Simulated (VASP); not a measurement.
A run of VASP 6.6.1 is set up as follows.

The input INCAR:

```
ALGO = Normal
EDIFF = 1E-6
ENCUT = 600
GGA = PS
GGA_COMPAT = F
ISIF = 2
ISMEAR = 1
LASPH = T
LCHARG = F
LREAL = F
LWAVE = F
NBANDS = 19
NELM = 120
PREC = Accurate
SIGMA = 0.1
```

File KPOINTS:

```
k-points
0
Gamma
  5 5 5
```

Contents of POSCAR:

```
Mg3ZnC
1.0
    4.3169683897      0.0000000000      0.0000000000
    0.0000000000      4.3169683897      0.0000000000
    0.0000000000      0.0000000000      4.3169683897
Mg Zn C
3 1 1
Direct
    0.0000000000      0.5000000000      0.5000000000
    0.5000000000      0.5000000000      0.0000000000
    0.5000000000      0.0000000000      0.5000000000
    0.0000000000      0.0000000000      0.0000000000
    0.5000000000      0.5000000000      0.5000000000
```

Potentials or basis: VASP PAW PBE potentials, release 64 (Mg, Zn, C).

Command:

```console
$ cat potpaw_PBE.64/Mg/POTCAR potpaw_PBE.64/Zn/POTCAR potpaw_PBE.64/C/POTCAR > POTCAR
$ mpirun -np 1 vasp_std > vasp.out
```

**Question.** What does it give for the pressure?

**Answer.** 2.0 GPa.

**Question.** Predict the band gap on the k mesh.

**Answer.** Zero (bands 11 and 12 overlap by 3.18 eV).

Caveat: the PAW data sets were made with another functional, which shifts forces and pressure a little.

Cost: the PBEsol single point behind this (5 atoms in its input) took 22 s of wall time on one MPI rank of Intel Xeon (Emerald Rapids). The host was shared, so the time is rough.
